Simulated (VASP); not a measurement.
# Ru5Rh in VASP: single point with LDA

Aim: the single point of Ru5Rh with LDA.

Program: VASP 6.6.1. These are calculated values, not measurements. Logs are shortened: lines on timing, memory, paths and dates and some standing lists are left out, and cuts for length are marked.

## (1) The cell of the first run

The cell holds a slab with vacuum, 6 atoms: a = 2.675 Å, b = 4.224 Å, c = 21.405 Å, α = 90.00°, β = 90.00°, γ = 90.00°.

## (2) Single point, LDA

File INCAR:

```
PREC = Accurate ; ENCUT = 520
EDIFF = 1E-6 ; ISMEAR = -1
SIGMA = 0.08 ; LREAL = F
LASPH = T ; NELM = 100
ALGO = Normal ; ISIF = 2
LWAVE = F ; LCHARG = F
LDIPOL = T ; IDIPOL = 3
DIPOL = 0.5 0.5 0.500 ; GGA = CA
NBANDS = 52
```

File KPOINTS:

```
Automatic mesh
0
Gamma
  14 9 1
```

File POSCAR:

```
Ru5Rh
1.0
    2.6749329043      0.0000000000      0.0000000000
    0.0000000000      4.2243485903      0.0000000000
    0.0000000000      0.0000000000     21.4053000000
Rh Ru
1 5
Direct
    0.7500000000      0.7500000000      0.3798673069
    0.2500000000      0.2500000000      0.4094005240
    0.2500000000      0.7500000000      0.4830429370
    0.7500000000      0.2500000000      0.5169570628
    0.7500000000      0.7500000000      0.5905994758
    0.2500000000      0.2500000000      0.6201326934
```

Potentials or basis: VASP PAW LDA potentials, release 64 (Rh_pv, Ru_pv).

Launch:

```console
$ cat potpaw_LDA.64/Rh_pv/POTCAR potpaw_LDA.64/Ru_pv/POTCAR > POTCAR
$ mpirun -np 1 vasp_std > vasp.out
```

OUTCAR:

```text
PREC = Accurate
   ENCUT = 520
   EDIFF = 1E-6
   ISMEAR = -1
   LREAL = F
   LASPH = T
   NELM = 100
   ISIF = 2
   GGA = CA

 ion  position               nearest neighbor table
   1  0.750  0.750  0.380-   2 2.58   2 2.58   2 2.58   2 2.58   3 2.58   3 2.58
   2  0.250  0.250  0.409-   1 2.58   1 2.58   1 2.58   1 2.58   3 2.64   3 2.64   4 2.66   4 2.66

   3  0.250  0.750  0.483-   1 2.58   1 2.58   4 2.60   4 2.60   4 2.60   4 2.60   2 2.64   2 2.64
                             5 2.66   5 2.66
   4  0.750  0.250  0.517-   6 2.58   6 2.58   3 2.60   3 2.60   3 2.60   3 2.60   5 2.64   5 2.64
                             2 2.66   2 2.66
   5  0.750  0.750  0.591-   6 2.58   6 2.58   6 2.58   6 2.58   4 2.64   4 2.64   3 2.66   3 2.66

   6  0.250  0.250  0.620-   5 2.58   5 2.58   5 2.58   5 2.58   4 2.58   4 2.58

  LATTYP: Found a simple orthorhombic cell.
 ALAT       =     2.6749329043
 B/A-ratio  =     1.5792353459
 C/A-ratio  =     8.0021820232

  Lattice vectors:

 A1 = (   2.6749329043,   0.0000000000,   0.0000000000)
 A2 = (   0.0000000000,   4.2243485903,   0.0000000000)
 A3 = (   0.0000000000,   0.0000000000,  21.4053000000)

Analysis of symmetry for initial positions (statically):
=====================================================================
 Subroutine PRICEL returns:
 Original cell was already a primitive cell.

 Routine SETGRP: Setting up the symmetry group for a
 simple orthorhombic supercell.

 Subroutine GETGRP returns: Found  4 space group operations
 (whereof  1 operations were pure point group operations)
 out of a pool of  8 trial point group operations.

The static configuration has the point symmetry C_1 .
 The point group associated with its full space group is C_2v.

Analysis of symmetry for dynamics (positions and initial velocities):
=====================================================================
 Subroutine PRICEL returns:
 Original cell was already a primitive cell.

 Routine SETGRP: Setting up the symmetry group for a
 simple orthorhombic supercell.

 Subroutine GETGRP returns: Found  4 space group operations
 (whereof  1 operations were pure point group operations)
 out of a pool of  8 trial point group operations.

The dynamic configuration has the point symmetry C_1 .
 The point group associated with its full space group is C_2v.

 Subroutine INISYM returns: Found  4 space group operations
 (whereof  1 operations are pure point group operations),
 and found     1 'primitive' translations

----------------------------------------------------------------------------------------

                                     Primitive cell

  volume of cell :     241.8767

  direct lattice vectors                    reciprocal lattice vectors
     2.674932904  0.000000000  0.000000000     0.373841153  0.000000000  0.000000000
     0.000000000  4.224348590  0.000000000     0.000000000  0.236722888  0.000000000
     0.000000000  0.000000000 21.405300000     0.000000000  0.000000000  0.046717402

  length of vectors
     2.674932904  4.224348590 21.405300000     0.373841153  0.236722888  0.046717402

  position of ions in fractional coordinates (direct lattice)
     0.750000000  0.750000000  0.379867307
     0.250000000  0.250000000  0.409400524
     0.250000000  0.750000000  0.483042937
     0.750000000  0.250000000  0.516957063
     0.750000000  0.750000000  0.590599476
     0.250000000  0.250000000  0.620132693

  ion indices of the primitive-cell ions
   primitive index   ion index
                 1           1
                 2           2
                 3           3
                 4           4
                 5           5
                 6           6

----------------------------------------------------------------------------------------

 KPOINTS: Automatic mesh

Automatic generation of k-mesh.
 Grid dimensions read from file:
 generate k-points for:   14    9    1

 Generating k-lattice:

  Cartesian coordinates                     Fractional coordinates (reciprocal lattice)
     0.026702939  0.000000000  0.000000000     0.071428571  0.000000000  0.000000000
     0.000000000  0.026302543  0.000000000     0.000000000  0.111111111  0.000000000
     0.000000000  0.000000000  0.046717402     0.000000000  0.000000000  1.000000000

  Length of vectors
     0.026702939  0.026302543  0.046717402

  Shift w.r.t. Gamma in fractional coordinates (k-lattice)
     0.000000000  0.000000000  0.000000000

 Subroutine IBZKPT returns following result:
 ===========================================

 Found     40 irreducible k-points:

 Following reciprocal coordinates:
            Coordinates               Weight
  0.000000  0.000000  0.000000      1.000000
  0.071429  0.000000  0.000000      2.000000
  0.142857  0.000000  0.000000      2.000000
  0.214286  0.000000  0.000000      2.000000
  0.285714  0.000000  0.000000      2.000000
  0.357143  0.000000  0.000000      2.000000
[... 16 lines left out ...]
  0.428571  0.222222  0.000000      4.000000
  0.500000  0.222222  0.000000      2.000000
 [... further k-points ...]
   k-points           NKPTS =     40   k-points in BZ     NKDIM =     40   number of bands    NBANDS=     52
   number of dos      NEDOS =    301   number of ions     NIONS =      6
   total plane-waves  NPLWV = 102400
   dimension x,y,z NGX =    20 NGY =   32 NGZ =  160
   dimension x,y,z NGXF=    40 NGYF=   64 NGZF=  320
   ions per type =               1   5
   NGX,Y,Z   is equivalent  to a cutoff of  12.43, 12.59, 12.43 a.u.
   NGXF,Y,Z  is equivalent  to a cutoff of  24.86, 25.19, 24.85 a.u.
 SYSTEM =  unknown system
   PREC   = accura    normal or accurate (medium, high low for compatibility)
   ISTART =      0    job   : 0-new  1-cont  2-samecut
   ICHARG =      2    charge: 1-file 2-atom 10-const
   ISPIN  =      1    spin polarized calculation?
   LNONCOLLINEAR =      F non collinear calculations
   LSORBIT =      F    spin-orbit coupling
   LASPH  =      T    aspherical Exc in radial PAW
   ENCUT  =  520.0 eV  38.22 Ry    6.18 a.u.   4.97  7.85 39.80*2*pi/ulx,y,z
   NELM   =    100;   NELMIN=  2; NELMDL= -5     # of ELM steps
   EDIFF  = 0.1E-05   stopping-criterion for ELM
   LREAL  =      F    real-space projection
[... 7 lines left out ...]
   TEBEG  =    0.0;   TEEND  =   0.0 temperature during run
   PSTRESS=    0.0 pullay stress
   NELECT =      85.0000    total number of electrons
   NUPDOWN=      -1.0000    fix difference up-down
   EMIN   =  10.00;   EMAX   =-10.00  energy-range for DOS
   EFERMI =   0.00;   METHOD = LEGACY
   ISMEAR =    -1;   SIGMA  =   0.08  broadening in eV -4-tet -1-fermi 0-gaus
   EFERMI_NEDOS =   21; number of points for ismear=-14 and -15
   IALGO  =     38    algorithm
   IMIX   =      4    mixing-type and parameters
     AMIX     =   0.40;   BMIX     =  1.00
     AMIX_MAG =   1.60;   BMIX_MAG =  1.00
  volume/ion in A,a.u.               =      40.31       272.04
  Fermi-wavevector in a.u.,A,eV,Ry     =   1.155269  2.183142 18.158970  1.334647
  Thomas-Fermi vector in A             =   2.291899
   LORBIT       =      0    0 simple, 1 ext, 2 COOP (PROOUT), +10 PAW based schemes
   GGA     = CA    functional components
   LHFCALC =     F    Hartree Fock is set to
   AEXX    =    0.0000 exact exchange contribution
   IVDW    =     0    specifies the selected vdW correction
   LEPSILON=     F    determine dielectric tensor
   LRPA    =     F    only Hartree local field effects (RPA)
 non-spin polarized calculation
  energy-cutoff  :      520.00
  volume of cell :      241.88
 maximum number of plane-waves:      6560
 NGX is ok and might be reduce to    20

 dipolmoment           0.000000      0.000000      0.000873 electrons x Angstroem

 number of electron      84.9999989 magnetization

 dipolmoment           0.000000      0.000000     -0.007934 electrons x Angstroem

 Free energy of the ion-electron system (eV)
  ---------------------------------------------------
  ext. energy  EPLUGINS =         0.00000000
  ---------------------------------------------------
  free energy    TOTEN  =       -57.66446566 eV

  energy without entropy =      -57.50799341  energy(sigma->0) =      -57.58622954

 E-fermi :   0.7795     XC(G=0):  -5.7025

 val. band max:        0.7782494494   @ k =   0.0714   0.3333   0.0000
 cond. band min:       0.7976027361   @ k =   0.3571   0.0000   0.0000
 fundamental gap:      0.0193532868
 Fermi energy:         0.7795171020

 k-point     1 :       0.0000    0.0000    0.0000
  band No.  band energies     occupation
      1     -45.6026      2.00000
      2     -45.4047      2.00000
      3     -45.3858      2.00000
      4     -42.8255      2.00000
      5     -42.5319      2.00000
      6     -42.4098      2.00000
[... 44 lines left out ...]
     51       2.9844      0.00000
     52       3.0569      0.00000

 k-point     2 :       0.0714    0.0000    0.0000
  band No.  band energies     occupation
      1     -45.5982      2.00000
      2     -45.4085      2.00000
      3     -45.4012      2.00000
      4     -42.8112      2.00000
      5     -42.5246      2.00000
      6     -42.3969      2.00000
[... 44 lines left out ...]
     51       2.8580      0.00000
     52       3.3419      0.00000

 k-point     3 :       0.1429    0.0000    0.0000
  band No.  band energies     occupation
      1     -45.5858      2.00000
      2     -45.4680      2.00000
      3     -45.3950      2.00000
      4     -42.7693      2.00000
      5     -42.5054      2.00000
      6     -42.3602      2.00000
[... 44 lines left out ...]
     51       2.6953      0.00000
     52       4.0569      0.00000
[... 1046 lines left out ...]
 k-point    23 :       0.4286    0.2222    0.0000
  band No.  band energies     occupation
      1     -45.7995      2.00000
      2     -45.5264      2.00000
      3     -45.3576      2.00000
      4     -42.7442      2.00000
      5     -42.6914      2.00000
      6     -42.4683      2.00000
[... 44 lines left out ...]
     51       5.2385      0.00000
     52       6.4543      0.00000

 k-point    24 :       0.5000    0.2222    0.0000
  band No.  band energies     occupation
      1     -45.8204      2.00000
      2     -45.5235      2.00000
      3     -45.3551      2.00000
      4     -42.7541      2.00000
      5     -42.7264      2.00000
      6     -42.4732      2.00000
[... 44 lines left out ...]
     51       5.1817      0.00000
     52       5.2223      0.00000

 [... further k-points ...]

------------------------ aborting loop because EDIFF is reached ----------------------------------------

 vacuum level on the upper side and lower side of the slab       (xc-potential included)        -0.200        -0.085

  FORCE on cell =-STRESS in cart. coord.  units (eV):
  Direction    XX          YY          ZZ          XY          YZ          ZX
  --------------------------------------------------------------------------------------
  -------------------------------------------------------------------------------------
  Total       -4.3918582     -0.9205445      0.0192505      0.0000000      0.0000000      0.0000000
  in kB      -29.0914206     -6.0976348      0.1275143      0.0000000      0.0000000      0.0000000
  external PRESSURE =     -11.6871804 kB  Pullay stress =       0.0000000 kB

 VOLUME and BASIS-vectors are now :
 -----------------------------------------------------------------------------
  energy-cutoff  :      520.00
  volume of cell :      241.88
      direct lattice vectors                 reciprocal lattice vectors
     2.674932904  0.000000000  0.000000000     0.373841153  0.000000000  0.000000000
     0.000000000  4.224348590  0.000000000     0.000000000  0.236722888  0.000000000
     0.000000000  0.000000000 21.405300000     0.000000000  0.000000000  0.046717402

 POSITION                                       TOTAL-FORCE (eV/Angst)
 -----------------------------------------------------------------------------------
      2.00620      3.16826      8.13117         0.000000      0.000000     -0.212929
      0.66873      1.05609      8.76334         0.000000      0.000000     -0.029519
      0.66873      3.16826     10.33968         0.000000      0.000000      0.556392
      2.00620      1.05609     11.06562         0.000000      0.000000     -0.135787
      2.00620      3.16826     12.64196         0.000000      0.000000     -0.307307
      0.66873      1.05609     13.27413         0.000000      0.000000      0.129149
 -----------------------------------------------------------------------------------
    total drift:                                0.000000     -0.000000     -0.000344

  FREE ENERGIE OF THE ION-ELECTRON SYSTEM (eV)
  ---------------------------------------------------
  free  energy   TOTEN  =       -57.6644656644 eV

  energy  without entropy=      -57.5079934093  energy(sigma->0) =      -57.58622954

 vacuum level on the upper side and lower side of the slab         5.934         6.048
```

It took 5.8 min on 1 thread of Intel Xeon 6975P-C (Granite Rapids), shared host; peak memory 0.51 GiB.

Results:

```yaml
Free_energy: -57.6645 eV
Largest_force: 0.556 eV/Å
Band_gap_on_the_k_mesh: zero (an odd number of electrons rules out a gap without spin polarisation)
```

Forces on the atoms (eV/Å):
```
Rh   0.000  0.000 -0.213
Ru   0.000  0.000 -0.030
Ru   0.000  0.000  0.556
Ru   0.000  0.000 -0.136
Ru   0.000  0.000 -0.307
Ru   0.000  0.000  0.129
```
